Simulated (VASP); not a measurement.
A run of VASP 6.6.1 is set up as follows.

The input INCAR:

```
SYSTEM = KBr
ALGO     = Normal         ! electronic algorithm
EDIFF    = 1E-6           ! SCF threshold, eV
ENCUT    = 520            ! plane-wave cutoff, eV
GGA      = PS             ! functional
ISIF     = 2              ! what is computed and relaxed
ISMEAR   = 0              ! smearing method
LASPH    = .True.         ! aspherical terms in the spheres
LCHARG   = .False.        ! write CHGCAR
LREAL    = .False.        ! projectors in reciprocal space
LWAVE    = .False.        ! write WAVECAR
NBANDS   = 15             ! bands
NELM     = 60             ! most SCF steps
PREC     = Accurate       ! precision mode
SIGMA    = 0.01           ! smearing width, eV
```

KPOINTS

```
k-points
0
Gamma
  6 6 6
  0 0 0
```

File POSCAR:

```
KBr
1.0
    0.0000000000      2.8860910002      2.8860910002
    2.8860910002      0.0000000000      2.8860910002
    2.8860910002      2.8860910002      0.0000000000
K Br
1 1
Direct
    0.0000000000      0.0000000000      0.0000000000
    0.5000000000      0.5000000000      0.5000000000
```

Potentials or basis: VASP PAW PBE potentials, release 64 (K_sv, Br).

Command:

```sh
$ cat potpaw_PBE.64/K_sv/POTCAR potpaw_PBE.64/Br/POTCAR > POTCAR
$ mpirun -np 1 vasp_std > vasp.out
```

Q: What does it give for the band gap on the k mesh?

A: 4.78 eV (least direct gap 5.19 eV).

Q: What does it give for the pressure?

A: 15.3 GPa.

Caveat: the cell stands under pressure; the PAW data sets were made with another functional, which shifts forces and pressure a little. A k mesh can miss the band edges.

The PBEsol single point behind this (2 atoms in its input) took 11 s of wall time on one MPI rank of Intel Xeon Platinum 8488C (Sapphire Rapids). The host was shared with other jobs.
